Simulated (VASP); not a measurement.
# SiNi: single point with r2SCAN

Crystal: SiNi.

```
Si Ni
1.0
     4.46480    0.00000    0.00000
     0.00000    4.46480    0.00000
     0.00000    0.00000    4.46480
Si Ni
4 4
Direct
  0.84677 0.84677 0.84677
  0.65323 0.15323 0.34677
  0.34677 0.65323 0.15323
  0.15323 0.34677 0.65323
  0.14872 0.14872 0.14872
  0.35128 0.85128 0.64872
  0.64872 0.35128 0.85128
  0.85128 0.64872 0.35128
```

```yaml
Program: VASP 6.6.1
Task: single point
Functional: r2SCAN
Potentials_or_basis: VASP PAW PBE potentials, release 64 (Si, Ni)
Cutoff: 520 eV
k_mesh: 8 × 8 × 8
Occupations: gaussian, width 0.1 eV
Spin: no spin polarisation
```

| Quantity | Value |
| --- | --- |
| Pressure | 0.1 GPa |
| Largest force | 0.013 eV/Å |
| Band gap on the k mesh | zero (bands 28 and 29 overlap by 1.34 eV) |

Forces in eV/Å, atoms in the order of the input:
```
Si   0.008  0.008  0.008
Si  -0.008 -0.008  0.008
Si   0.008 -0.008 -0.008
Si  -0.008  0.008 -0.008
Ni   0.000  0.000  0.000
Ni   0.000  0.000  0.000
Ni   0.000  0.000  0.000
Ni   0.000  0.000  0.000
```

Levels at points of the mesh, in eV from the Fermi level:
```
           k point  band 26  band 27  band 28  band 29  band 30  band 31
(0.00, 0.00, 0.00)    -1.76    -1.76     1.16     1.16     1.16     1.40
(0.50, 0.00, 0.00)    -2.17    -0.72    -0.72    -0.18    -0.18     2.95
(0.50, 0.50, 0.00)    -1.70    -1.08    -1.08     0.42     0.42     0.94
(0.50, 0.50, 0.50)    -1.96    -1.96    -1.96     4.67     4.67     4.67
```

Wall time 4.2 min on 1 thread of Intel(R) Xeon(R) 6975P-C (Granite Rapids) (shared host), peak memory 0.28 GiB.

Caveat: the PAW data sets were made with another functional, which shifts forces and pressure a little. Spin polarisation is off, so any magnetic state and its effect on volume and gap are missing.
